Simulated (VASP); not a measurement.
The system is TePb.

```
Pb Te
1.0
     0.00000    3.22000    3.22000
     3.22000    0.00000    3.22000
     3.22000    3.22000    0.00000
Pb Te
1 1
Cartesian
  0.0000 0.0000 0.0000
  3.2200 3.2200 3.2200
```

```yaml
Program: VASP 6.6.1
Task: relaxation of cell and atoms
Functional: LDA
Potentials_or_basis: VASP PAW LDA potentials, release 64 (Pb_d, Te)
Cutoff: 500 eV
k_mesh: 8 × 8 × 8
Occupations: gaussian, width 0.02 eV
Spin: no spin polarisation
```

At the start: pressure -1.2 GPa; volume 33.39 Å³/atom.

**Question.** Where does the relaxation end?

**Answer.** Over 3 steps the energy falls by 3.3 meV/atom and the volume is 32.53 Å³/atom (-2.6 %); space group Fm-3m (No. 225, to 0.1 Å) before and after.

Step by step:
```csv
step,energy change (eV),largest force (eV/Å),pressure (GPa),volume (Å³)
1,0.0000,0.0000,-1.21,66.77
2,-0.0055,0.0000,0.53,64.37
3,-0.0066,0.0000,-0.01,65.05
```

Final structure:
```yaml
crystal:
  lattice:
    - [0.00000, 3.19214, 3.19214]
    - [3.19214, 0.00000, 3.19214]
    - [3.19214, 3.19214, 0.00000]
  atoms:
    - { symbol: Pb, position: [0.00000, 0.00000, 0.00000] }
    - { symbol: Te, position: [0.50000, 0.50000, 0.50000] }
```

Run time: the LDA cell relaxation behind this (2 atoms in its input) took 77 s (wall time) on one MPI rank of Intel Xeon 8481C. Launch command: `mpirun -np 1 vasp_std > vasp.out`. The host was shared with other jobs.
